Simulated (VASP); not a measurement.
Wanted: the native input for a VASP 6.6.1 run.

```
Task                   : single point
Functional             : PBE
Potentials or basis    : VASP PAW PBE potentials, release 64 (Rb_sv)
Cutoff                 : 520 eV
k mesh                 : 11 × 11 × 11
Occupations            : fermi-dirac, width 0.03 eV
Spin                   : no spin polarisation
Dipole correction      : no
Further INCAR settings : ALGO = Normal; EDIFF = 1e-06; NBANDS = 10
```

The structure of Rb lies in POSCAR:

```
Rb
1.0
    0.0000000000      3.6111818858      3.6111818858
    3.6111818858      0.0000000000      3.6111818858
    3.6111818858      3.6111818858      0.0000000000
Rb
1
Direct
    0.0000000000      0.0000000000      0.0000000000
```

This isn't the form of Rb at room conditions, which is bcc.

The input as run:

INCAR

```
  PREC = Accurate
  ENCUT = 520
  EDIFF = 1E-6
  ISMEAR = -1
  SIGMA = 0.03
  LREAL = F
  LASPH = T
  NELM = 60
  ALGO = Normal
  ISIF = 2
  LWAVE = F
  LCHARG = F
  GGA = PE
  NBANDS = 10
```

KPOINTS

```
Automatic mesh
0
Gamma
  11 11 11
```

Potentials or basis: VASP PAW PBE potentials, release 64 (Rb_sv).

Launch:

```console
$ cat potpaw_PBE.64/Rb_sv/POTCAR > POTCAR
$ mpirun -np 1 vasp_std > vasp.out
```

Results of the run:

```json
{
  "Pressure": "-0.1 GPa",
  "Band gap on the k mesh": "zero (an odd number of electrons rules out a gap without spin polarisation)"
}
```

Wall time 38 s on 1 thread of Intel(R) Xeon(R) Platinum 8488C (Sapphire Rapids), with other jobs on the host, peak memory 0.24 GiB.
